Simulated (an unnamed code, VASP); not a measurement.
**SrAl3: VASP beside the unnamed code**

Contents of INCAR:

```
  ALGO = Normal
  EDIFF = 1E-7
  EDIFFG = -0.04
  ENCUT = 600
  GGA = PE
  IBRION = 2
  ISIF = 3
  ISMEAR = 0
  LASPH = True
  LCHARG = False
  LREAL = False
  LWAVE = False
  NELM = 60
  NSW = 90
  PREC = Accurate
  SIGMA = 0.1
```

KPOINTS

```
k-points
0
Gamma
  6 6 4
```

POSCAR

```
SrAl3
1.0
    4.7408481300      0.0000000000      0.0000000000
   -2.3704240600      4.1056949100      0.0000000000
    0.0000000000      0.0000000000      4.3229090900
Sr Al
1 3
Direct
    0.0000000000      0.0000000000      0.5000000000
    0.5000000000      0.0000000000      0.5000000000
    0.0000000000      0.5000000000      0.5000000000
    0.5000000000      0.5000000000      0.5000000000
```

Input for the unnamed code:

```yaml
crystal:
  lattice:
    - [4.74084813, 0.0, 0.0]
    - [-2.37042406, 4.10569491, 0.0]
    - [0.0, 0.0, 4.32290909]
  atoms:
    - { symbol: Sr, position: [0.0, 0.0, 0.5] }
    - { symbol: Al, position: [0.5, 0.0, 0.5] }
    - { symbol: Al, position: [0.0, 0.5, 0.5] }
    - { symbol: Al, position: [0.5, 0.5, 0.5] }
basis:
  ecutwfc: 420
kpoints:
  mp_grid: { grid: [6, 6, 4] }
hamiltonian:
  xc: pbe
scf:
  occupations: { method: gaussian, width: 0.1 }
  lower_state_search: "off"
output:
  forces: true
  stress: true
  eigenvalues: true
relax:
  adjacent_minimum: "off"
  f_tol: 0.04
  max_steps: 70
  cell: { stress_tol: 0.4 }
```

Alike in both runs: task relaxation of cell and atoms; functional PBE; k mesh 6 × 6 × 4; occupations gaussian, width 0.1 eV; no spin polarisation.

|  | VASP | unnamed code |
| --- | --- | --- |
| version | VASP 6.6.1 | unnamed code |
| potentials or method | VASP PAW PBE potentials, release 64 (Sr_sv, Al), cutoff 600 eV | scalar-relativistic, plane waves, PAW |
| valence electrons in the cell | 19 | 19 |

|  | VASP | unnamed code | unnamed code less VASP |
| --- | --- | --- | --- |
| gap on the k mesh at the Fermi level, each at its own relaxed structure (eV) | none | none | - |
| relaxed volume (Å³/atom) | 24.21 | 24.15 | -0.067 |
| relaxed cell length with the largest relative difference (Å) | 2.900 | 2.897 | -0.0032 |

A gap of «none» marks a metal or a gap that the smearing closes.

The k mesh is coarse, so the values compare programs but aren't converged. Noted on VASP's run: the volume moved by over 15 %.

How long it took:

|  | VASP | unnamed code |
| --- | --- | --- |
| wall time | not given | 28 s |
| run on | 1 core | 1 thread |
| processor | Intel Xeon 6975P-C (Granite Rapids) | Intel Xeon at 2.8 GHz (Skylake/Cascade Lake) |
| launch command | `mpirun -np 1 vasp_std > vasp.out` | `dft run input.yaml --threads 1 --pin off --max-ram 2560MiB --backend cpu --events-out ev --progress --plain --runs-dir out` |

Each time is that of a single run on a shared host, so it is rough. The unnamed code's time covers its whole relaxation, of 16 steps. The unnamed code was a development build.
